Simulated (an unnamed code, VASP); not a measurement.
# Si in VASP and in the unnamed code

```
Si
1.0
     0.00000    2.70076    2.70076
     2.70076    0.00000    2.70076
     2.70076    2.70076    0.00000
Si
2
Direct
  0.50000 0.50000 0.50000
  0.75000 0.75000 0.75000
```

Alike in both runs: functional LDA; k mesh 10 × 10 × 10; occupations gaussian, width 0.02 eV; no spin polarisation.

The unnamed code relaxed the structure, and its values are those at the end. VASP's run is a single point on that final structure, the one shown.

```csv
,VASP,unnamed code
version,VASP 6.6.1,unnamed code
potentials or method,"VASP PAW LDA potentials, release 64 (Si)","scalar-relativistic, plane waves, PAW"
plane-wave cutoff (eV),500,420
valence electrons in the cell,8,8
```

|  | VASP | unnamed code | unnamed code less VASP |
| --- | --- | --- | --- |
| gap on the k mesh at the Fermi level (eV) | 0.45 | 0.45 | +0.003 |
| least direct gap on the mesh (eV) | 2.53 | 2.53 | +0.002 |
| pressure (GPa) | 0.1 | 0.0 | -0.06 |

The unnamed code warns that its potentials were made for another functional, while VASP's fit it. LDA's correlation is that of Perdew and Zunger in VASP and of Perdew and Wang (1992) in the unnamed code.

Time and hardware:

- unnamed code: 5.1 s of wall time on 2 threads of an Intel Xeon at 2.6 GHz (Ice Lake), started by `dft run input.yaml --threads 2 --pin off --max-ram 6144MiB --backend cpu --events-out ev --progress --plain --runs-dir out`.

Each run was timed once on a shared host, so it is rough. The unnamed code's time covers its whole relaxation, of 4 steps. The unnamed code was a development build.
